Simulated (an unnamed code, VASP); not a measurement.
**Ca5SiN2 in VASP and in the unnamed code**

```xyz
8
Lattice="2.3750 -6.7000 0.0000 2.3750 6.7000 0.0000 0.0000 0.0000 4.7000" Properties=species:S:1:pos:R:3 pbc="T T T"
Ca    0.0000    0.0000    0.0000
Ca    2.3750    2.2110    0.0000
Ca    2.3750   -2.2110    0.0000
Ca    2.3750    4.4890    2.3500
Ca    2.3750   -4.4890    2.3500
Si    2.3750    0.0000    2.3500
N     2.3750   -4.4890    0.0000
N     2.3750    4.4890    0.0000
```

Change from the starting cell: built by hand: sheared layered antiperovskite (Cmmm, No. 65).

Alike in both runs: task relaxation of cell and atoms; functional PBE; k mesh 3 × 3 × 3; occupations gaussian, width 0.15 eV; no spin polarisation.

|  | VASP | unnamed code |
| --- | --- | --- |
| version | VASP 6.6.1 | unnamed code |
| potentials or method | VASP PAW PBE potentials, release 64 (Ca_sv, Si, N_h) | scalar-relativistic, plane waves, PAW |
| plane-wave cutoff (eV) | 1330 | 420 |
| valence electrons in the cell | 64 | 64 |

|  | VASP | unnamed code | unnamed code less VASP |
| --- | --- | --- | --- |
| gap on the k mesh at the Fermi level, each at its own relaxed structure (eV) | none | none | - |
| relaxed volume (Å³/atom) | 22.07 | 21.71 | -0.362 |
| relaxed length of the cell vector where the two differ most in proportion (Å) | 7.745 | 7.681 | -0.0647 |

A gap of «none» marks a metal or a gap that the smearing closes.

The k mesh is coarse, so the values compare programs but aren't converged. Noted on VASP's run: the volume moved by over 15 %.

Run times:

- unnamed code: 21 s of wall time on 1 thread of an Arm Neoverse V2, started by `dft run input.yaml --threads 1 --pin off --max-ram 2560MiB --backend cpu --events-out ev --progress --plain --runs-dir out`.

Each time is that of a single run on a host shared with other jobs, which can slow it. The unnamed code's time covers its whole relaxation, of 6 steps. The unnamed code was a development build.
